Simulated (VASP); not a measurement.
# Rh (Im-3m) in VASP: further runs

Runs on Rh. Level: PBE. Tasks: relaxation of cell and atoms.

All numbers are computed with VASP 6.6.1; they aren't measurements. Logs are shortened: lines on timing, memory, paths and dates and some standing lists are left out, and cuts for length are marked.

### 1 The cell of the first run

It takes space group Im-3m (No. 229, cubic). Conventional cell: a = 3.070 Å, b = 3.070 Å, c = 3.070 Å, α = 90.00°, β = 90.00°, γ = 90.00°. Rh (site symmetry m-3m) has 14 Rh at 2.66 to 3.07 Å within 3.5 Å.

This isn't the form of Rh at room conditions, which is fcc.

### 2 Relaxation of cell and atoms, PBE

The input, INCAR:

```
PREC = Accurate
ENCUT = 500
EDIFF = 1E-7
ISMEAR = 0
SIGMA = 0.1
LREAL = False
LASPH = True
NELM = 120
ALGO = Normal
ISIF = 3
LWAVE = False
LCHARG = False
GGA = PE
IBRION = 2
NSW = 100
EDIFFG = -0.002
GGA_COMPAT = False
NELMIN = 4
```

The input, KPOINTS:

```
regular mesh
0
Gamma
  20 20 20
```

The input, POSCAR:

```
Rh
1.0
   -1.5351061721      1.5351061721      1.5351061721
    1.5351061721     -1.5351061721      1.5351061721
    1.5351061721      1.5351061721     -1.5351061721
Rh
1
Direct
    0.0000000000      0.0000000000      0.0000000000
```

Potentials or basis: VASP PAW PBE potentials, release 64 (Rh_pv).

Started as:

```sh
$ cat potpaw_PBE.64/Rh_pv/POTCAR > POTCAR
$ mpirun -np 1 vasp_std > vasp.out
```

OUTCAR:

```text
PREC = Accurate
   ENCUT = 500
   EDIFF = 1E-7
   ISMEAR = 0
   LREAL = False
   LASPH = True
   NELM = 120
   ISIF = 3
   GGA = PE
   IBRION = 2
   NSW = 100
   EDIFFG = -0.002
   NELMIN = 4

 ion  position               nearest neighbor table
   1  0.000  0.000  0.000-

  LATTYP: Found a body centered cubic cell.
 ALAT       =     3.0702123442

  Lattice vectors:

 A1 = (  -1.5351061721,   1.5351061721,   1.5351061721)
 A2 = (   1.5351061721,  -1.5351061721,   1.5351061721)
 A3 = (   1.5351061721,   1.5351061721,  -1.5351061721)

Analysis of symmetry for initial positions (statically):
=====================================================================
 Subroutine PRICEL returns:
 Original cell was already a primitive cell.

 Routine SETGRP: Setting up the symmetry group for a
 body centered cubic supercell.

 Subroutine GETGRP returns: Found 48 space group operations
 (whereof 48 operations were pure point group operations)
 out of a pool of 48 trial point group operations.

The static configuration has the point symmetry O_h .

Analysis of symmetry for dynamics (positions and initial velocities):
=====================================================================
 Subroutine PRICEL returns:
 Original cell was already a primitive cell.

 Routine SETGRP: Setting up the symmetry group for a
 body centered cubic supercell.

 Subroutine GETGRP returns: Found 48 space group operations
 (whereof 48 operations were pure point group operations)
 out of a pool of 48 trial point group operations.

The dynamic configuration has the point symmetry O_h .

 Subroutine INISYM returns: Found 48 space group operations
 (whereof 48 operations are pure point group operations),
 and found     1 'primitive' translations

----------------------------------------------------------------------------------------

                                     Primitive cell

  volume of cell :      14.4702

  direct lattice vectors                    reciprocal lattice vectors
    -1.535106172  1.535106172  1.535106172     0.000000000  0.325710370  0.325710370
     1.535106172 -1.535106172  1.535106172     0.325710370  0.000000000  0.325710370
     1.535106172  1.535106172 -1.535106172     0.325710370  0.325710370  0.000000000

  length of vectors
     2.658881885  2.658881885  2.658881885     0.460624023  0.460624023  0.460624023

  position of ions in fractional coordinates (direct lattice)
     0.000000000  0.000000000  0.000000000

  ion indices of the primitive-cell ions
   primitive index   ion index
                 1           1

----------------------------------------------------------------------------------------

 KPOINTS: regular mesh

Automatic generation of k-mesh.
 Grid dimensions read from file:
 generate k-points for:   20   20   20

 Generating k-lattice:

  Cartesian coordinates                     Fractional coordinates (reciprocal lattice)
     0.000000000  0.016285519  0.016285519     0.050000000  0.000000000  0.000000000
     0.016285519  0.000000000  0.016285519     0.000000000  0.050000000  0.000000000
     0.016285519  0.016285519  0.000000000     0.000000000  0.000000000  0.050000000

  Length of vectors
     0.023031201  0.023031201  0.023031201

  Shift w.r.t. Gamma in fractional coordinates (k-lattice)
     0.000000000  0.000000000  0.000000000

 Subroutine IBZKPT returns following result:
 ===========================================

 Found    256 irreducible k-points:

 Following reciprocal coordinates:
            Coordinates               Weight
  0.000000  0.000000  0.000000      1.000000
  0.050000  0.000000  0.000000     12.000000
  0.100000  0.000000  0.000000     12.000000
  0.150000  0.000000  0.000000     12.000000
  0.200000  0.000000  0.000000     12.000000
  0.250000  0.000000  0.000000     12.000000
[... 16 lines left out ...]
  0.200000  0.100000  0.000000     48.000000
  0.250000  0.100000  0.000000     48.000000
 [... further k-points ...]
   k-points           NKPTS =    256   k-points in BZ     NKDIM =    256   number of bands    NBANDS=     11
   number of dos      NEDOS =    301   number of ions     NIONS =      1
   total plane-waves  NPLWV =   8000
   dimension x,y,z NGX =    20 NGY =   20 NGZ =   20
   dimension x,y,z NGXF=    40 NGYF=   40 NGZF=   40
   ions per type =               1
   NGX,Y,Z   is equivalent  to a cutoff of  12.50, 12.50, 12.50 a.u.
   NGXF,Y,Z  is equivalent  to a cutoff of  25.01, 25.01, 25.01 a.u.
 SYSTEM =  unknown system
   PREC   = accura    normal or accurate (medium, high low for compatibility)
   ISTART =      0    job   : 0-new  1-cont  2-samecut
   ICHARG =      2    charge: 1-file 2-atom 10-const
   ISPIN  =      1    spin polarized calculation?
   LNONCOLLINEAR =      F non collinear calculations
   LSORBIT =      F    spin-orbit coupling
   LASPH  =      T    aspherical Exc in radial PAW
   ENCUT  =  500.0 eV  36.75 Ry    6.06 a.u.   4.85  4.85  4.85*2*pi/ulx,y,z
   NELM   =    120;   NELMIN=  4; NELMDL= -5     # of ELM steps
   EDIFF  = 0.1E-06   stopping-criterion for ELM
   LREAL  =      F    real-space projection
   EDIFFG = -.2E-02   stopping-criterion for IOM
   NSW    =    100    number of steps for IOM
   IBRION =      2    ionic relax: 0-MD 1-quasi-New 2-CG
   NFREE  =      1    steps in history (QN), initial steepest desc. (CG)
   ISIF   =      3    stress and relaxation
   ISYM   =      2    0-nonsym 1-usesym 2-fastsym
   POTIM  = 0.5000    time-step for ionic-motion
   TEBEG  =    0.0;   TEEND  =   0.0 temperature during run
   PSTRESS=    0.0 pullay stress
   NELECT =      15.0000    total number of electrons
   NUPDOWN=      -1.0000    fix difference up-down
   EMIN   =  10.00;   EMAX   =-10.00  energy-range for DOS
   EFERMI =   0.00;   METHOD = LEGACY
   ISMEAR =     0;   SIGMA  =   0.10  broadening in eV -4-tet -1-fermi 0-gaus
   EFERMI_NEDOS =   21; number of points for ismear=-14 and -15
   IALGO  =     38    algorithm
   IMIX   =      4    mixing-type and parameters
     AMIX     =   0.40;   BMIX     =  1.00
     AMIX_MAG =   1.60;   BMIX_MAG =  1.00
  volume/ion in A,a.u.               =      14.47        97.65
  Fermi-wavevector in a.u.,A,eV,Ry     =   1.656838  3.130971 37.349539  2.745114
  Thomas-Fermi vector in A             =   2.744694
   LORBIT       =      0    0 simple, 1 ext, 2 COOP (PROOUT), +10 PAW based schemes
   GGA     = PE    functional components
   LHFCALC =     F    Hartree Fock is set to
   AEXX    =    0.0000 exact exchange contribution
   IVDW    =     0    specifies the selected vdW correction
   LEPSILON=     F    determine dielectric tensor
   LRPA    =     F    only Hartree local field effects (RPA)
 conjugate gradient relaxation of ions
 non-spin polarized calculation
 Gauss-broadening in eV      SIGMA  =   0.10
  energy-cutoff  :      500.00
  volume of cell :       14.47
 maximum number of plane-waves:       378
   NGX =  9   NGY =  9   NGZ =  9

 number of electron      15.0000005 magnetization

 Free energy of the ion-electron system (eV)
  ---------------------------------------------------
  ext. energy  EPLUGINS =         0.00000000
  ---------------------------------------------------
  free energy    TOTEN  =        -6.91310994 eV

  energy without entropy =       -6.89969373  energy(sigma->0) =       -6.90640183

 E-fermi :  10.8219     XC(G=0): -13.6848

 val. band max:       10.8125580660   @ k =   0.3500   0.2500   0.0500
 cond. band min:      10.8258248890   @ k =   0.3000   0.2500   0.0500
 fundamental gap:      0.0132668230
 Fermi energy:        10.8219346166

 k-point     1 :       0.0000    0.0000    0.0000
  band No.  band energies     occupation
      1     -35.1425      2.00000
      2     -35.1425      2.00000
      3     -35.1425      2.00000
      4       3.4134      2.00000
      5       8.0831      2.00000
      6       8.0831      2.00000
      7       8.0831      2.00000
      8      10.4108      2.00000
      9      10.4108      2.00000
     10      29.2648      0.00000
     11      29.2648      0.00000

 k-point     2 :       0.0500    0.0000    0.0000
  band No.  band energies     occupation
      1     -35.1584      2.00000
      2     -35.1478      2.00000
      3     -35.1425      2.00000
      4       3.5155      2.00000
      5       8.0426      2.00000
      6       8.0829      2.00000
      7       8.1629      2.00000
      8      10.3596      2.00000
      9      10.4136      2.00000
     10      29.2998      0.00000
     11      29.3046      0.00000

 k-point     3 :       0.1000    0.0000    0.0000
  band No.  band energies     occupation
      1     -35.2043      2.00000
      2     -35.1631      2.00000
      3     -35.1424      2.00000
      4       3.8121      2.00000
      5       7.9270      2.00000
      6       8.0782      2.00000
      7       8.3990      2.00000
      8      10.2318      2.00000
      9      10.4229      2.00000
     10      29.3144      0.00000
     11      29.3680      0.00000

 k-point     4 :       0.1500    0.0000    0.0000
  band No.  band energies     occupation
      1     -35.2753      2.00000
      2     -35.1868      2.00000
      3     -35.1424      2.00000
      4       4.2691      2.00000
      5       7.7523      2.00000
      6       8.0675      2.00000
      7       8.7810      2.00000
      8      10.0932      2.00000
      9      10.4414      2.00000
     10      29.0523      0.00000
     11      29.2860      0.00000

 k-point     5 :       0.2000    0.0000    0.0000
  band No.  band energies     occupation
      1     -35.3640      2.00000
      2     -35.2167      2.00000
      3     -35.1423      2.00000
      4       4.8086      2.00000
      5       7.5403      2.00000
      6       8.0914      2.00000
      7       9.2902      2.00000
      8      10.0127      2.00000
      9      10.4720      2.00000
     10      28.2278      0.00000
     11      28.8677      0.00000
[... 211 lines left out ...]
 k-point    21 :       0.1000    0.1000    0.0000
  band No.  band energies     occupation
      1     -35.3146      2.00000
      2     -35.1855      2.00000
      3     -35.1574      2.00000
      4       4.5339      2.00000
      5       7.7598      2.00000
      6       7.8742      2.00000
      7       9.0903      2.00000
      8       9.9805      2.00000
      9      10.5056      1.99999
     10      28.8528      0.00000
     11      29.4669      0.00000

 k-point    22 :       0.1500    0.1000    0.0000
  band No.  band energies     occupation
      1     -35.3945      2.00000
      2     -35.2137      2.00000
      3     -35.1618      2.00000
      4       5.0622      2.00000
      5       7.5831      2.00000
      6       7.8040      2.00000
      7       9.6611      2.00000
      8       9.8890      2.00000
      9      10.5783      1.99943
     10      28.2195      0.00000
     11      28.7366      0.00000

 k-point    23 :       0.2000    0.1000    0.0000
  band No.  band energies     occupation
      1     -35.4806      2.00000
      2     -35.2496      2.00000
      3     -35.1635      2.00000
      4       5.5361      2.00000
      5       7.3634      2.00000
      6       7.8993      2.00000
      7       9.8816      2.00000
      8      10.3337      2.00000
      9      10.6815      1.95297
     10      26.8963      0.00000
     11      27.9201      0.00000

 k-point    24 :       0.2500    0.1000    0.0000
  band No.  band energies     occupation
      1     -35.5650      2.00000
      2     -35.2870      2.00000
      3     -35.1643      2.00000
      4       5.7685      2.00000
      5       7.1514      2.00000
      6       8.2949      2.00000
      7       9.9684      2.00000
      8      10.6768      1.95990
      9      11.2107      0.00000
     10      25.1693      0.00000
     11      27.1273      0.00000

 [... further k-points ...]

------------------------ aborting loop because EDIFF is reached ----------------------------------------

  FORCE on cell =-STRESS in cart. coord.  units (eV):
  Direction    XX          YY          ZZ          XY          YZ          ZX
  --------------------------------------------------------------------------------------
  -------------------------------------------------------------------------------------
  Total        0.0004248      0.0004248      0.0004248      0.0000000      0.0000000      0.0000000
  in kB        0.0470328      0.0470328      0.0470328      0.0000000      0.0000000      0.0000000
  external PRESSURE =       0.0470328 kB  Pullay stress =       0.0000000 kB

 VOLUME and BASIS-vectors are now :
 -----------------------------------------------------------------------------
  energy-cutoff  :      500.00
  volume of cell :       14.47
      direct lattice vectors                 reciprocal lattice vectors
    -1.535106172  1.535106172  1.535106172     0.000000000  0.325710370  0.325710370
     1.535106172 -1.535106172  1.535106172     0.325710370  0.000000000  0.325710370
     1.535106172  1.535106172 -1.535106172     0.325710370  0.325710370  0.000000000

 POSITION                                       TOTAL-FORCE (eV/Angst)
 -----------------------------------------------------------------------------------
      0.00000      0.00000      0.00000        -0.000000      0.000000     -0.000000
 -----------------------------------------------------------------------------------
    total drift:                                0.000000     -0.000000      0.000000

  FREE ENERGIE OF THE ION-ELECTRON SYSTEM (eV)
  ---------------------------------------------------
  free  energy   TOTEN  =        -6.9131099395 eV

  energy  without entropy=       -6.8996937258  energy(sigma->0) =       -6.90640183

 reached required accuracy - stopping structural energy minimisation
```

Wall time 24 s (1 thread of Intel Xeon 8481C, shared host); peak memory 0.15 GiB.

What came out:

| Quantity | Value |
| --- | --- |
| Free energy | -6.9131 eV |
| Pressure after relaxing | 0.0 GPa |
| Band gap on the k mesh | zero (an odd number of electrons rules out a gap without spin polarisation) |

Final structure:
```
CELL_PARAMETERS angstrom
-1.53511 1.53511 1.53511
1.53511 -1.53511 1.53511
1.53511 1.53511 -1.53511
ATOMIC_POSITIONS crystal
Rh 0.00000 0.00000 0.00000
```

### 3 Relaxation of cell and atoms, PBE

This run uses another cell than the first one, of 13.80 Å³/atom.

The input, INCAR:

```
SYSTEM = Rh
PREC = Accurate ; ENCUT = 500
EDIFF = 1E-7 ; ISMEAR = 0
SIGMA = 0.1 ; LREAL = .False.
LASPH = .True. ; NELM = 120
ALGO = Normal ; ISIF = 3
LWAVE = .False. ; LCHARG = .False.
GGA = PE ; IBRION = 2
NSW = 100 ; EDIFFG = -0.05
GGA_COMPAT = .False. ; NELMIN = 4
```

The input, KPOINTS:

```
regular mesh
0
Gamma
  10 10 10
  0 0 0
```

The input, POSCAR:

```
Rh
1.0
   -1.5110298079      1.5110298079      1.5110298079
    1.5110298079     -1.5110298079      1.5110298079
    1.5110298079      1.5110298079     -1.5110298079
Rh
1
Direct
    0.0000000000      0.0000000000      0.0000000000
```

Potentials or basis: VASP PAW PBE potentials, release 64 (Rh_pv).

Started as:

```sh
$ cat potpaw_PBE.64/Rh_pv/POTCAR > POTCAR
$ mpirun -np 1 vasp_std > vasp.out
```

Wall time 12 s (1 thread of Intel Xeon 8481C, shared host); peak memory 0.13 GiB.

The run converged. Its results:

* Free energy: -6.9178 eV
* Relaxed volume: 14.50 Å³/atom
* Relaxed cell: a = 2.661 Å, b = 2.661 Å, c = 2.661 Å, α = 109.47°, β = 109.47°, γ = 109.47°
* Space group after relaxing (to 0.1 Å): Im-3m (No. 229)
* Energy gained by relaxing: 25.0 meV/atom
* Ionic steps: 3
* Pressure after relaxing: -0.4 GPa
* Band gap on the k mesh: zero (an odd number of electrons rules out a gap without spin polarisation)

Step by step:
```csv
step,energy change (eV),largest force (eV/Å),pressure (GPa),volume (Å³)
1,0.0000,0.0000,12.52,13.80
2,0.0789,0.0000,-18.75,16.07
3,-0.0250,0.0000,-0.40,14.50
```

Final structure:
```yaml
crystal:
  lattice:
    - [-1.53606, 1.53606, 1.53606]
    - [1.53606, -1.53606, 1.53606]
    - [1.53606, 1.53606, -1.53606]
  atoms:
    - { symbol: Rh, position: [0.00000, 0.00000, 0.00000] }
```

Levels at points of the mesh, in eV from the Fermi level:
```csv
k point,band 5,band 6,band 7,band 8,band 9,band 10,band 11
"(0.00, 0.00, 0.00)",-2.75,-2.75,-2.75,-0.42,-0.42,18.42,18.42
"(0.50, 0.00, 0.00)",-4.18,-0.48,-0.10,1.35,1.51,8.98,14.54
"(0.50, 0.50, 0.50)",-5.50,1.03,1.03,1.03,9.31,9.31,9.31
```

The gap in the log of VASP goes by the Fermi energy; the results here count the filled bands.